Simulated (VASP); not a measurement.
# InBiTe3 (Pm-3m) in VASP: relaxation of cell and atoms with PBE

Aim: the relaxation of cell and atoms of InBiTe3 with PBE.

Program: VASP 6.6.1. These are calculated values, not measurements. Logs are shortened: lines on timing, memory, paths and dates and some standing lists are left out, and cuts for length are marked.

**1. The cell of the first run**

The structure is cubic, space group Pm-3m (No. 221). Conventional cell: a = 5.637 Å, b = 5.637 Å, c = 5.637 Å, α = 90.00°, β = 90.00°, γ = 90.00°. In (site symmetry m-3m) has 6 Te at 2.82 Å within 3.7 Å. Within 5.2 Å of Bi (site symmetry m-3m) lie 12 Te at 3.99 Å and 8 In at 4.88 Å. Within 3.7 Å of Te (site symmetry 4/mmm) lie 2 In at 2.82 Å.

The cell was generated, and may not be a known phase.

**2. Relaxation of cell and atoms, PBE**

INCAR reads:

```
SYSTEM = InBiTe3
PREC     = Accurate       ! precision mode
ENCUT    = 500            ! plane-wave cutoff, eV
EDIFF    = 1E-7           ! SCF threshold, eV
ISMEAR   = 0              ! smearing method
SIGMA    = 0.1            ! smearing width, eV
LREAL    = .False.        ! projectors in reciprocal space
LASPH    = .True.         ! aspherical terms in the spheres
NELM     = 120            ! most SCF steps
ALGO     = Normal         ! electronic algorithm
ISIF     = 3              ! what is computed and relaxed
LWAVE    = .False.        ! write WAVECAR
LCHARG   = .False.        ! write CHGCAR
GGA      = PE             ! functional
IBRION   = 2              ! ionic algorithm
NSW      = 100            ! ionic steps
EDIFFG   = -0.01          ! ionic threshold
GGA_COMPAT= .False.      
NELMIN   = 4
```

KPOINTS reads:

```
regular mesh
0
Gamma
  8 8 8
  0 0 0
```

POSCAR reads:

```
InBiTe3
1.0
    5.6370945470      0.0000000000      0.0000000000
    0.0000000000      5.6370945470      0.0000000000
    0.0000000000      0.0000000000      5.6370945470
In Bi Te
1 1 3
Direct
    0.0000000000      0.0000000000      0.0000000000
    0.5000000000      0.5000000000      0.5000000000
    0.5000000000      0.0000000000      0.0000000000
    0.0000000000      0.0000000000      0.5000000000
    0.0000000000      0.5000000000      0.0000000000
```

Potentials or basis: VASP PAW PBE potentials, release 64 (In_d, Bi_d, Te).

The run is started by

```
$ cat potpaw_PBE.64/In_d/POTCAR potpaw_PBE.64/Bi_d/POTCAR potpaw_PBE.64/Te/POTCAR > POTCAR
$ mpirun -np 1 vasp_std > vasp.out
```

OUTCAR:

```text
SYSTEM = InBiTe3
   PREC = Accurate
   ENCUT = 500
   EDIFF = 1E-7
   ISMEAR = 0
   LREAL = .False.
   LASPH = .True.
   NELM = 120
   ISIF = 3
   GGA = PE
   IBRION = 2
   NSW = 100
   EDIFFG = -0.01
   NELMIN = 4

 ion  position               nearest neighbor table
   1  0.000  0.000  0.000-   3 2.82   4 2.82   5 2.82   4 2.82   5 2.82   3 2.82
   2  0.500  0.500  0.500-
   3  0.500  0.000  0.000-   1 2.82   1 2.82
   4  0.000  0.000  0.500-   1 2.82   1 2.82
   5  0.000  0.500  0.000-   1 2.82   1 2.82

  LATTYP: Found a simple cubic cell.
 ALAT       =     5.6370945470

  Lattice vectors:

 A1 = (   5.6370945470,   0.0000000000,   0.0000000000)
 A2 = (   0.0000000000,   5.6370945470,   0.0000000000)
 A3 = (   0.0000000000,   0.0000000000,   5.6370945470)

Analysis of symmetry for initial positions (statically):
=====================================================================
 Subroutine PRICEL returns:
 Original cell was already a primitive cell.

 Routine SETGRP: Setting up the symmetry group for a
 simple cubic supercell.

 Subroutine GETGRP returns: Found 48 space group operations
 (whereof 48 operations were pure point group operations)
 out of a pool of 48 trial point group operations.

The static configuration has the point symmetry O_h .

Analysis of symmetry for dynamics (positions and initial velocities):
=====================================================================
 Subroutine PRICEL returns:
 Original cell was already a primitive cell.

 Routine SETGRP: Setting up the symmetry group for a
 simple cubic supercell.

 Subroutine GETGRP returns: Found 48 space group operations
 (whereof 48 operations were pure point group operations)
 out of a pool of 48 trial point group operations.

The dynamic configuration has the point symmetry O_h .

 Subroutine INISYM returns: Found 48 space group operations
 (whereof 48 operations are pure point group operations),
 and found     1 'primitive' translations

----------------------------------------------------------------------------------------

                                     Primitive cell

  volume of cell :     179.1290

  direct lattice vectors                    reciprocal lattice vectors
     5.637094547  0.000000000  0.000000000     0.177396350  0.000000000  0.000000000
     0.000000000  5.637094547  0.000000000     0.000000000  0.177396350  0.000000000
     0.000000000  0.000000000  5.637094547     0.000000000  0.000000000  0.177396350

  length of vectors
     5.637094547  5.637094547  5.637094547     0.177396350  0.177396350  0.177396350

  position of ions in fractional coordinates (direct lattice)
     0.000000000  0.000000000  0.000000000
     0.500000000  0.500000000  0.500000000
     0.500000000  0.000000000  0.000000000
     0.000000000  0.000000000  0.500000000
     0.000000000  0.500000000  0.000000000

  ion indices of the primitive-cell ions
   primitive index   ion index
                 1           1
                 2           2
                 3           3
                 4           4
                 5           5

----------------------------------------------------------------------------------------

 KPOINTS: regular mesh

[... 67 lines left out ...]
   EDIFF  = 0.1E-06   stopping-criterion for ELM
   LREAL  =      F    real-space projection
   EDIFFG = -.1E-01   stopping-criterion for IOM
   NSW    =    100    number of steps for IOM
   IBRION =      2    ionic relax: 0-MD 1-quasi-New 2-CG
   NFREE  =      1    steps in history (QN), initial steepest desc. (CG)
   ISIF   =      3    stress and relaxation
   ISYM   =      2    0-nonsym 1-usesym 2-fastsym
   POTIM  = 0.5000    time-step for ionic-motion
   TEBEG  =    0.0;   TEEND  =   0.0 temperature during run
   PSTRESS=    0.0 pullay stress
   NELECT =      46.0000    total number of electrons
   NUPDOWN=      -1.0000    fix difference up-down
   EMIN   =  10.00;   EMAX   =-10.00  energy-range for DOS
   EFERMI =   0.00;   METHOD = LEGACY
   ISMEAR =     0;   SIGMA  =   0.10  broadening in eV -4-tet -1-fermi 0-gaus
   EFERMI_NEDOS =   21; number of points for ismear=-14 and -15
   IALGO  =     38    algorithm
   IMIX   =      4    mixing-type and parameters
     AMIX     =   0.40;   BMIX     =  1.00
     AMIX_MAG =   1.60;   BMIX_MAG =  1.00
  volume/ion in A,a.u.               =      35.83       241.76
  Fermi-wavevector in a.u.,A,eV,Ry     =   1.040572  1.966396 14.732253  1.082790
  Thomas-Fermi vector in A             =   2.175154
   LORBIT       =      0    0 simple, 1 ext, 2 COOP (PROOUT), +10 PAW based schemes
   GGA     = PE    functional components
   LHFCALC =     F    Hartree Fock is set to
   AEXX    =    0.0000 exact exchange contribution
   IVDW    =     0    specifies the selected vdW correction
   LEPSILON=     F    determine dielectric tensor
   LRPA    =     F    only Hartree local field effects (RPA)
 conjugate gradient relaxation of ions
 non-spin polarized calculation
 Gauss-broadening in eV      SIGMA  =   0.10
  energy-cutoff  :      500.00
  volume of cell :      179.13
 maximum number of plane-waves:      4632
 NGX is ok and might be reduce to    42
   NGX = 21   NGY = 21   NGZ = 21

--------------------------------------- Ionic step        1  -------------------------------------------

 number of electron      46.0000013 magnetization

 Free energy of the ion-electron system (eV)
  ---------------------------------------------------
  ext. energy  EPLUGINS =         0.00000000
  ---------------------------------------------------
  free energy    TOTEN  =       -13.80167164 eV

  energy without entropy =      -13.77407561  energy(sigma->0) =      -13.78787363

------------------------ aborting loop because EDIFF is reached ----------------------------------------

  FORCE on cell =-STRESS in cart. coord.  units (eV):
  Direction    XX          YY          ZZ          XY          YZ          ZX
  --------------------------------------------------------------------------------------
  -------------------------------------------------------------------------------------
  Total       -0.0599394     -0.0599394     -0.0599394      0.0000000      0.0000000     -0.0000000
  in kB       -0.5361140     -0.5361140     -0.5361140      0.0000000      0.0000000     -0.0000000
  external PRESSURE =      -0.5361140 kB  Pullay stress =       0.0000000 kB

 VOLUME and BASIS-vectors are now :
 -----------------------------------------------------------------------------
  energy-cutoff  :      500.00
  volume of cell :      179.13
      direct lattice vectors                 reciprocal lattice vectors
     5.637094547  0.000000000  0.000000000     0.177396350  0.000000000  0.000000000
     0.000000000  5.637094547  0.000000000     0.000000000  0.177396350  0.000000000
     0.000000000  0.000000000  5.637094547     0.000000000  0.000000000  0.177396350

 POSITION                                       TOTAL-FORCE (eV/Angst)
 -----------------------------------------------------------------------------------
      0.00000      0.00000      0.00000         0.000000      0.000000      0.000000
      2.81855      2.81855      2.81855         0.000000      0.000000      0.000000
      2.81855      0.00000      0.00000         0.000000      0.000000      0.000000
      0.00000      0.00000      2.81855         0.000000      0.000000      0.000000
      0.00000      2.81855      0.00000         0.000000      0.000000      0.000000
 -----------------------------------------------------------------------------------
    total drift:                                0.000000      0.000000     -0.000000

  FREE ENERGIE OF THE ION-ELECTRON SYSTEM (eV)
  ---------------------------------------------------
  free  energy   TOTEN  =       -13.8016716434 eV

  energy  without entropy=      -13.7740756071  energy(sigma->0) =      -13.78787363

--------------------------------------- Ionic step        2  -------------------------------------------

 number of electron      46.0000015 magnetization

 Free energy of the ion-electron system (eV)
  ---------------------------------------------------
  ext. energy  EPLUGINS =         0.00000000
  ---------------------------------------------------
  free energy    TOTEN  =       -13.80171751 eV

  energy without entropy =      -13.77413408  energy(sigma->0) =      -13.78792580

 E-fermi :   4.8470     XC(G=0):  -8.9815

 val. band max:        4.8453013461   @ k =   0.3750   0.1250   0.0000
 cond. band min:       4.8479650809   @ k =   0.2500   0.1250   0.1250
 fundamental gap:      0.0026637347
 Fermi energy:         4.8469540193

 k-point     1 :       0.0000    0.0000    0.0000
  band No.  band energies     occupation
      1     -18.4775      2.00000
      2     -18.4775      2.00000
      3     -18.4752      2.00000
      4     -18.4752      2.00000
      5     -18.4752      2.00000
      6      -9.9643      2.00000
[... 709 lines left out ...]
     26       5.8791      0.00000
     27       7.7259      0.00000

 [... further k-points ...]

------------------------ aborting loop because EDIFF is reached ----------------------------------------

  FORCE on cell =-STRESS in cart. coord.  units (eV):
  Direction    XX          YY          ZZ          XY          YZ          ZX
  --------------------------------------------------------------------------------------
  -------------------------------------------------------------------------------------
  Total        0.0110838      0.0110838      0.0110838      0.0000000     -0.0000000      0.0000000
  in kB        0.0993088      0.0993088      0.0993088      0.0000000     -0.0000000      0.0000000
  external PRESSURE =       0.0993088 kB  Pullay stress =       0.0000000 kB

 VOLUME and BASIS-vectors are now :
 -----------------------------------------------------------------------------
  energy-cutoff  :      500.00
  volume of cell :      178.82
      direct lattice vectors                 reciprocal lattice vectors
     5.633834461  0.000000000 -0.000000000     0.177499003 -0.000000000  0.000000000
     0.000000000  5.633834461  0.000000000    -0.000000000  0.177499003 -0.000000000
    -0.000000000  0.000000000  5.633834461     0.000000000 -0.000000000  0.177499003

 POSITION                                       TOTAL-FORCE (eV/Angst)
 -----------------------------------------------------------------------------------
      0.00000      0.00000      0.00000         0.000000     -0.000000      0.000000
      2.81692      2.81692      2.81692        -0.000000      0.000000      0.000000
      2.81692      0.00000     -0.00000         0.000000     -0.000000      0.000000
     -0.00000      0.00000      2.81692         0.000000     -0.000000      0.000000
      0.00000      2.81692      0.00000        -0.000000     -0.000000      0.000000
 -----------------------------------------------------------------------------------
    total drift:                                0.000000      0.000000     -0.000000

  FREE ENERGIE OF THE ION-ELECTRON SYSTEM (eV)
  ---------------------------------------------------
  free  energy   TOTEN  =       -13.8017175095 eV

  energy  without entropy=      -13.7741340829  energy(sigma->0) =      -13.78792580

 reached required accuracy - stopping structural energy minimisation
```

Wall time 3.3 min (1 thread of AMD EPYC 9755, shared host); peak memory 0.34 GiB.

Results:

* Free energy: -13.8017 eV
* Relaxed volume: 35.76 Å³/atom
* Relaxed cell: a = 5.634 Å, b = 5.634 Å, c = 5.634 Å, α = 90.00°, β = 90.00°, γ = 90.00°
* Space group after relaxing (to 0.1 Å): Pm-3m (No. 221)
* Energy gained by relaxing: 0.0 meV/atom
* Ionic steps: 2
* Pressure after relaxing: 0.0 GPa
* Band gap on the k mesh: zero (bands 23 and 24 overlap by 1.32 eV)

Final structure:
```cif
data_structure
_symmetry_space_group_name_H-M 'P 1'
_symmetry_Int_Tables_number 1
_cell_length_a 5.6338
_cell_length_b 5.6338
_cell_length_c 5.6338
_cell_angle_alpha 90.000
_cell_angle_beta 90.000
_cell_angle_gamma 90.000
_cell_volume 178.82
loop_
_atom_site_label
_atom_site_type_symbol
_atom_site_fract_x
_atom_site_fract_y
_atom_site_fract_z
_atom_site_occupancy
In1 In 0.00000 0.00000 0.00000 1
Bi1 Bi 0.50000 0.50000 0.50000 1
Te1 Te 0.50000 0.00000 0.00000 1
Te2 Te 0.00000 0.00000 0.50000 1
Te3 Te 0.00000 0.50000 0.00000 1
```

Levels at points of the mesh, in eV from the Fermi level:
| k point | band 20 | band 21 | band 22 | band 23 | band 24 | band 25 | band 26 | band 27 |
| --- | --- | --- | --- | --- | --- | --- | --- | --- |
| (0.00, 0.00, 0.00) | -1.22 | -1.22 | -0.73 | -0.73 | -0.73 | 1.60 | 1.60 | 1.60 |
| (0.50, 0.00, 0.00) | -1.56 | -1.19 | -0.53 | -0.52 | -0.52 | 0.80 | 0.80 | 2.32 |
| (0.50, 0.50, 0.00) | -1.36 | -1.36 | -0.46 | -0.09 | 0.53 | 1.00 | 1.00 | 3.43 |
| (0.50, 0.50, 0.50) | -0.06 | 0.56 | 0.56 | 0.56 | 1.50 | 1.50 | 1.50 | 2.97 |

Caveat: spin-orbit coupling is left out, which moves the levels of the heavy elements.
